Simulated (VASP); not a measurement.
# I (Im-3m) in VASP: settings compared

The runs below take I through electric field gradients, single point, with PBEsol, PBE.

Program: VASP 6.6.1. These are calculated values, not measurements. Logs are shortened: lines on timing, memory, paths and dates and some standing lists are left out, and cuts for length are marked.

## Step 1: The cell of the first run

It takes space group Im-3m (No. 229, cubic). Conventional cell: a = 4.155 Å, b = 4.155 Å, c = 4.155 Å, α = 90.00°, β = 90.00°, γ = 90.00°. I (site symmetry m-3m) has 14 I at 3.60 to 4.15 Å within 4.7 Å.

## Step 2: Electric field gradients, PBEsol

Input file INCAR:

```
SYSTEM = I
PREC     = Accurate       ! precision mode
ENCUT    = 400            ! plane-wave cutoff, eV
EDIFF    = 1E-8           ! SCF threshold, eV
ISMEAR   = -1             ! smearing method
SIGMA    = 0.03           ! smearing width, eV
LREAL    = .FALSE.        ! projectors in reciprocal space
LASPH    = .TRUE.         ! aspherical terms in the spheres
NELM     = 120            ! most SCF steps
ALGO     = Normal         ! electronic algorithm
ISIF     = 2              ! what is computed and relaxed
LWAVE    = .FALSE.        ! write WAVECAR
LCHARG   = .FALSE.        ! write CHGCAR
GGA      = PS             ! functional
LEFG     = .TRUE.       
NBANDS   = 10             ! bands
GGA_COMPAT= .FALSE.
```

Input file KPOINTS:

```
Automatic mesh
0
G
  14 14 14
  0 0 0
```

Input file POSCAR:

```
I
1.0
   -2.0774101250      2.0774101250      2.0774101250
    2.0774101250     -2.0774101250      2.0774101250
    2.0774101250      2.0774101250     -2.0774101250
I
1
Direct
    0.0000000000      0.0000000000      0.0000000000
```

Potentials or basis: VASP PAW PBE potentials, release 64 (I).

Started as:

```sh
> cat potpaw_PBE.64/I/POTCAR > POTCAR
> mpirun -np 1 vasp_std > vasp.out
```

OUTCAR:

```text
SYSTEM = I
   PREC = Accurate
   ENCUT = 400
   EDIFF = 1E-8
   ISMEAR = -1
   LREAL = .FALSE.
   LASPH = .TRUE.
   NELM = 120
   ISIF = 2
   GGA = PS

 ion  position               nearest neighbor table
   1  0.000  0.000  0.000-

  LATTYP: Found a body centered cubic cell.
 ALAT       =     4.1548202500

  Lattice vectors:

 A1 = (  -2.0774101250,   2.0774101250,   2.0774101250)
 A2 = (   2.0774101250,  -2.0774101250,   2.0774101250)
 A3 = (   2.0774101250,   2.0774101250,  -2.0774101250)

Analysis of symmetry for initial positions (statically):
=====================================================================
 Subroutine PRICEL returns:
 Original cell was already a primitive cell.

 Routine SETGRP: Setting up the symmetry group for a
 body centered cubic supercell.

 Subroutine GETGRP returns: Found 48 space group operations
 (whereof 48 operations were pure point group operations)
 out of a pool of 48 trial point group operations.

The static configuration has the point symmetry O_h .

Analysis of symmetry for dynamics (positions and initial velocities):
=====================================================================
 Subroutine PRICEL returns:
 Original cell was already a primitive cell.

 Routine SETGRP: Setting up the symmetry group for a
 body centered cubic supercell.

 Subroutine GETGRP returns: Found 48 space group operations
 (whereof 48 operations were pure point group operations)
 out of a pool of 48 trial point group operations.

The dynamic configuration has the point symmetry O_h .

 Subroutine INISYM returns: Found 48 space group operations
 (whereof 48 operations are pure point group operations),
 and found     1 'primitive' translations

----------------------------------------------------------------------------------------

                                     Primitive cell

  volume of cell :      35.8614

  direct lattice vectors                    reciprocal lattice vectors
    -2.077410125  2.077410125  2.077410125     0.000000000  0.240684299  0.240684299
     2.077410125 -2.077410125  2.077410125     0.240684299  0.000000000  0.240684299
     2.077410125  2.077410125 -2.077410125     0.240684299  0.240684299  0.000000000

  length of vectors
     3.598179885  3.598179885  3.598179885     0.340379000  0.340379000  0.340379000

  position of ions in fractional coordinates (direct lattice)
     0.000000000  0.000000000  0.000000000

  ion indices of the primitive-cell ions
   primitive index   ion index
                 1           1

----------------------------------------------------------------------------------------

 KPOINTS: Automatic mesh

Automatic generation of k-mesh.
 Grid dimensions read from file:
 generate k-points for:   14   14   14

 Generating k-lattice:

  Cartesian coordinates                     Fractional coordinates (reciprocal lattice)
     0.000000000  0.017191736  0.017191736     0.071428571  0.000000000  0.000000000
     0.017191736  0.000000000  0.017191736     0.000000000  0.071428571  0.000000000
     0.017191736  0.017191736  0.000000000     0.000000000  0.000000000  0.071428571

  Length of vectors
     0.024312786  0.024312786  0.024312786

  Shift w.r.t. Gamma in fractional coordinates (k-lattice)
     0.000000000  0.000000000  0.000000000

 Subroutine IBZKPT returns following result:
 ===========================================

 Found    104 irreducible k-points:

 Following reciprocal coordinates:
            Coordinates               Weight
  0.000000  0.000000  0.000000      1.000000
  0.071429  0.000000  0.000000     12.000000
  0.142857  0.000000  0.000000     12.000000
  0.214286  0.000000  0.000000     12.000000
  0.285714  0.000000  0.000000     12.000000
  0.357143  0.000000  0.000000     12.000000
[... 16 lines left out ...]
  0.285714  0.285714  0.000000     24.000000
  0.357143  0.285714 -0.000000     24.000000
 [... further k-points ...]
   k-points           NKPTS =    104   k-points in BZ     NKDIM =    104   number of bands    NBANDS=     10
   number of dos      NEDOS =    301   number of ions     NIONS =      1
   total plane-waves  NPLWV =  13824
   dimension x,y,z NGX =    24 NGY =   24 NGZ =   24
   dimension x,y,z NGXF=    48 NGYF=   48 NGZF=   48
   ions per type =               1
   NGX,Y,Z   is equivalent  to a cutoff of  11.09, 11.09, 11.09 a.u.
   NGXF,Y,Z  is equivalent  to a cutoff of  22.18, 22.18, 22.18 a.u.
 SYSTEM =  I
   PREC   = accura    normal or accurate (medium, high low for compatibility)
   ISTART =      0    job   : 0-new  1-cont  2-samecut
   ICHARG =      2    charge: 1-file 2-atom 10-const
   ISPIN  =      1    spin polarized calculation?
   LNONCOLLINEAR =      F non collinear calculations
   LSORBIT =      F    spin-orbit coupling
   LASPH  =      T    aspherical Exc in radial PAW
   ENCUT  =  400.0 eV  29.40 Ry    5.42 a.u.   5.87  5.87  5.87*2*pi/ulx,y,z
   NELM   =    120;   NELMIN=  2; NELMDL= -5     # of ELM steps
   EDIFF  = 0.1E-07   stopping-criterion for ELM
   LREAL  =      F    real-space projection
   EDIFFG = 0.1E-06   stopping-criterion for IOM
   NSW    =      0    number of steps for IOM
   IBRION =     -1    ionic relax: 0-MD 1-quasi-New 2-CG
   NFREE  =      0    steps in history (QN), initial steepest desc. (CG)
   ISIF   =      2    stress and relaxation
   ISYM   =      2    0-nonsym 1-usesym 2-fastsym
   POTIM  = 0.5000    time-step for ionic-motion
   TEBEG  =    0.0;   TEEND  =   0.0 temperature during run
   PSTRESS=    0.0 pullay stress
   NELECT =       7.0000    total number of electrons
   NUPDOWN=      -1.0000    fix difference up-down
   EMIN   =  10.00;   EMAX   =-10.00  energy-range for DOS
   EFERMI =   0.00;   METHOD = LEGACY
   ISMEAR =    -1;   SIGMA  =   0.03  broadening in eV -4-tet -1-fermi 0-gaus
   EFERMI_NEDOS =   21; number of points for ismear=-14 and -15
   IALGO  =     38    algorithm
   IMIX   =      4    mixing-type and parameters
     AMIX     =   0.40;   BMIX     =  1.00
     AMIX_MAG =   1.60;   BMIX_MAG =  1.00
  volume/ion in A,a.u.               =      35.86       242.00
  Fermi-wavevector in a.u.,A,eV,Ry     =   0.949654  1.794585 12.270308  0.901842
  Thomas-Fermi vector in A             =   2.077957
   LORBIT       =      0    0 simple, 1 ext, 2 COOP (PROOUT), +10 PAW based schemes
   GGA     = PS    functional components
   LHFCALC =     F    Hartree Fock is set to
   AEXX    =    0.0000 exact exchange contribution
   IVDW    =     0    specifies the selected vdW correction
   LEPSILON=     F    determine dielectric tensor
   LRPA    =     F    only Hartree local field effects (RPA)
 non-spin polarized calculation
  energy-cutoff  :      400.00
  volume of cell :       35.86
 maximum number of plane-waves:       682
   NGX = 11   NGY = 11   NGZ = 11

 number of electron       6.9999998 magnetization

 Free energy of the ion-electron system (eV)
  ---------------------------------------------------
  ext. energy  EPLUGINS =         0.00000000
  ---------------------------------------------------
  free energy    TOTEN  =        -1.35765620 eV

  energy without entropy =       -1.35008803  energy(sigma->0) =       -1.35387212

 E-fermi :   4.2271     XC(G=0):  -9.1684

 val. band max:        4.2239853334   @ k =  -0.4286  -0.4286   0.0714
 cond. band min:       4.2296675134   @ k =   0.1429   0.0714   0.0714
 fundamental gap:      0.0056821799
 Fermi energy:         4.2271387588

 k-point     1 :       0.0000    0.0000    0.0000
  band No.  band energies     occupation
      1      -9.2266      2.00000
      2       5.0244      0.00000
      3       5.0244      0.00000
      4       5.0244      0.00000
      5      10.9261      0.00000
      6      13.9380      0.00000
      7      13.9380      0.00000
      8      13.9380      0.00000
      9      16.1441      0.00000
     10      16.1441      0.00000

 k-point     2 :       0.0714    0.0000    0.0000
  band No.  band energies     occupation
      1      -9.1714      2.00000
      2       4.6257      0.00000
      3       4.9176      0.00000
      4       5.0089      0.00000
      5      11.2715      0.00000
      6      13.6418      0.00000
      7      13.7685      0.00000
      8      14.1974      0.00000
      9      15.4501      0.00000
     10      15.8026      0.00000
[... 274 lines left out ...]
 k-point    24 :       0.3571    0.2857   -0.0000
  band No.  band energies     occupation
      1      -7.5883      2.00000
      2       0.6030      2.00000
      3       1.2770      2.00000
      4       4.0966      1.97452
      5      11.2773      0.00000
      6      13.4484      0.00000
      7      14.3207      0.00000
      8      17.0123      0.00000
      9      18.3081      0.00000
     10      20.1217      0.00000

 [... further k-points ...]

------------------------ aborting loop because EDIFF is reached ----------------------------------------

  FORCE on cell =-STRESS in cart. coord.  units (eV):
  Direction    XX          YY          ZZ          XY          YZ          ZX
  --------------------------------------------------------------------------------------
  -------------------------------------------------------------------------------------
  Total       -0.5435265     -0.5435265     -0.5435265     -0.0000000     -0.0000000     -0.0000000
  in kB      -24.2831252    -24.2831252    -24.2831252     -0.0000000     -0.0000000     -0.0000000
  external PRESSURE =     -24.2831252 kB  Pullay stress =       0.0000000 kB

 VOLUME and BASIS-vectors are now :
 -----------------------------------------------------------------------------
  energy-cutoff  :      400.00
  volume of cell :       35.86
      direct lattice vectors                 reciprocal lattice vectors
    -2.077410125  2.077410125  2.077410125     0.000000000  0.240684299  0.240684299
     2.077410125 -2.077410125  2.077410125     0.240684299  0.000000000  0.240684299
     2.077410125  2.077410125 -2.077410125     0.240684299  0.240684299  0.000000000

 POSITION                                       TOTAL-FORCE (eV/Angst)
 -----------------------------------------------------------------------------------
      0.00000      0.00000      0.00000        -0.000000      0.000000     -0.000000
 -----------------------------------------------------------------------------------
    total drift:                                0.000000     -0.000000     -0.000000

  FREE ENERGIE OF THE ION-ELECTRON SYSTEM (eV)
  ---------------------------------------------------
  free  energy   TOTEN  =        -1.3576562018 eV

  energy  without entropy=       -1.3500880314  energy(sigma->0) =       -1.35387212

 Electric field gradients (V/A^2)
---------------------------------------------------------------------
 ion       V_xx      V_yy      V_zz      V_xy      V_xz      V_yz
---------------------------------------------------------------------
   1      -0.000    -0.000    -0.000     0.000     0.000     0.000
---------------------------------------------------------------------

 Electric field gradients after diagonalization (V/A^2)
 (convention: |V_zz| > |V_xx| > |V_yy|)
----------------------------------------------------------------------
 ion       V_xx      V_yy      V_zz     asymmetry (V_yy - V_xx)/ V_zz
----------------------------------------------------------------------
   1      -0.000    -0.000     0.000       0.000
----------------------------------------------------------------------

           NMR quadrupolar parameters

 Cq : quadrupolar parameter    Cq=e*Q*V_zz/h
 eta: asymmetry parameters     (V_yy - V_xx)/ V_zz
 Q  : nuclear electric quadrupole moment in mb (millibarn)
----------------------------------------------------------------------
 ion       Cq(MHz)       eta       Q (mb)
----------------------------------------------------------------------
   1       0.000       0.000       1.000
----------------------------------------------------------------------
```

Wall time 22 s (1 thread of Intel Xeon 8481C, shared host); peak memory 0.15 GiB.

Results:

```
Free energy                             : -1.3577 eV
Pressure                                : -2.4 GPa
Band gap on the k mesh                  : zero (an odd number of electrons rules out a gap without spin polarisation)
Largest electric field gradient by atom : under 0.05 V/Å² on every atom
```

Levels at points of the mesh, in eV from the Fermi level:
| k point | band 1 | band 2 | band 3 | band 4 | band 5 | band 6 | band 7 | band 8 |
| --- | --- | --- | --- | --- | --- | --- | --- | --- |
| (0.00, 0.00, 0.00) | -13.45 | 0.80 | 0.80 | 0.80 | 6.70 | 9.71 | 9.71 | 9.71 |
| (0.50, 0.00, 0.00) | -12.01 | -4.50 | -0.83 | 0.46 | 5.58 | 7.07 | 12.65 | 13.19 |
| (0.50, 0.50, 0.50) | -11.08 | -2.64 | -2.64 | -2.64 | 4.33 | 4.33 | 16.02 | 16.02 |

Caveat: the PAW data sets were made with another functional, which shifts forces and pressure a little; spin-orbit coupling is left out, which moves the levels of the heavy elements; an odd number of electrons without spin polarisation forces a metal; a magnetic or distorted state may lie lower.

## Step 3: Electric field gradients, PBE (33.73 Å³/atom)

This run uses another cell than the first one, of 33.73 Å³/atom.

Input file INCAR:

```
SYSTEM = I
PREC = Accurate
ENCUT = 520
EDIFF = 1E-8
ISMEAR = -1
SIGMA = 0.03
LREAL = .FALSE.
LASPH = .TRUE.
NELM = 100
ALGO = Normal
ISIF = 2
LWAVE = .FALSE.
LCHARG = .FALSE.
GGA = PE
LEFG = .TRUE.
NBANDS = 10
```

Input file KPOINTS:

```
regular mesh
0
G
  14 14 14
  0 0 0
```

Input file POSCAR:

```
I
1.0
   -2.0353628550      2.0353628550      2.0353628550
    2.0353628550     -2.0353628550      2.0353628550
    2.0353628550      2.0353628550     -2.0353628550
I
1
Direct
    0.0000000000      0.0000000000      0.0000000000
```

Potentials or basis: VASP PAW PBE potentials, release 64 (I).

Started as:

```sh
> cat potpaw_PBE.64/I/POTCAR > POTCAR
> mpirun -np 1 vasp_std > vasp.out
```

OUTCAR:

```text
SYSTEM = I
   PREC = Accurate
   ENCUT = 520
   EDIFF = 1E-8
   ISMEAR = -1
   LREAL = .FALSE.
   LASPH = .TRUE.
   NELM = 100
   ISIF = 2
   GGA = PE

 ion  position               nearest neighbor table
   1  0.000  0.000  0.000-

  LATTYP: Found a body centered cubic cell.
 ALAT       =     4.0707257100

  Lattice vectors:

 A1 = (  -2.0353628550,   2.0353628550,   2.0353628550)
[... 519 lines left out ...]
    total drift:                                0.000000      0.000000      0.000000

  FREE ENERGIE OF THE ION-ELECTRON SYSTEM (eV)
  ---------------------------------------------------
  free  energy   TOTEN  =        -1.0468947647 eV

  energy  without entropy=       -1.0399056683  energy(sigma->0) =       -1.04340022

 Electric field gradients (V/A^2)
---------------------------------------------------------------------
 ion       V_xx      V_yy      V_zz      V_xy      V_xz      V_yz
---------------------------------------------------------------------
   1       0.000    -0.000     0.000     0.000     0.000     0.000
---------------------------------------------------------------------

 Electric field gradients after diagonalization (V/A^2)
 (convention: |V_zz| > |V_xx| > |V_yy|)
----------------------------------------------------------------------
 ion       V_xx      V_yy      V_zz     asymmetry (V_yy - V_xx)/ V_zz
----------------------------------------------------------------------
   1      -0.000    -0.000     0.000       0.000
----------------------------------------------------------------------

           NMR quadrupolar parameters

 Cq : quadrupolar parameter    Cq=e*Q*V_zz/h
 eta: asymmetry parameters     (V_yy - V_xx)/ V_zz
 Q  : nuclear electric quadrupole moment in mb (millibarn)
----------------------------------------------------------------------
 ion       Cq(MHz)       eta       Q (mb)
----------------------------------------------------------------------
   1       0.000       0.000       1.000
----------------------------------------------------------------------
```

stdout:

```text
POSCAR found type information on POSCAR I
 POSCAR found :  1 types and       1 ions
 scaLAPACK will be used
 LDA part: xc-table for (Slater+PW92), standard interpolation
 POSCAR, INCAR and KPOINTS ok, starting setup
 FFT: planning ... GRIDC
 FFT: planning ... GRID_SOFT
 FFT: planning ... GRID
 WAVECAR not read
 entering main loop
ion   1
```

Wall time 13 s (1 thread of Intel Xeon 8481C, shared host); peak memory 0.18 GiB.

Results:

```yaml
Free_energy: -1.0469 eV
Pressure: 1.7 GPa
Band_gap_on_the_k_mesh: zero (an odd number of electrons rules out a gap without spin polarisation)
Largest_electric_field_gradient_by_atom: under 0.05 V/Å² on every atom
```

Levels at points of the mesh, in eV from the Fermi level:
| k point | band 1 | band 2 | band 3 | band 4 | band 5 | band 6 | band 7 | band 8 |
| --- | --- | --- | --- | --- | --- | --- | --- | --- |
| (0.00, 0.00, 0.00) | -13.83 | 0.89 | 0.89 | 0.89 | 7.23 | 9.73 | 9.73 | 9.73 |
| (0.50, 0.00, 0.00) | -12.17 | -4.90 | -0.91 | 0.51 | 5.59 | 6.98 | 12.82 | 13.44 |
| (0.50, 0.50, 0.50) | -11.08 | -2.89 | -2.89 | -2.89 | 4.15 | 4.15 | 16.53 | 16.53 |

Caveat: spin-orbit coupling is left out, which moves the levels of the heavy elements; an odd number of electrons without spin polarisation forces a metal; a magnetic or distorted state may lie lower.

[end of part 1 of 2]
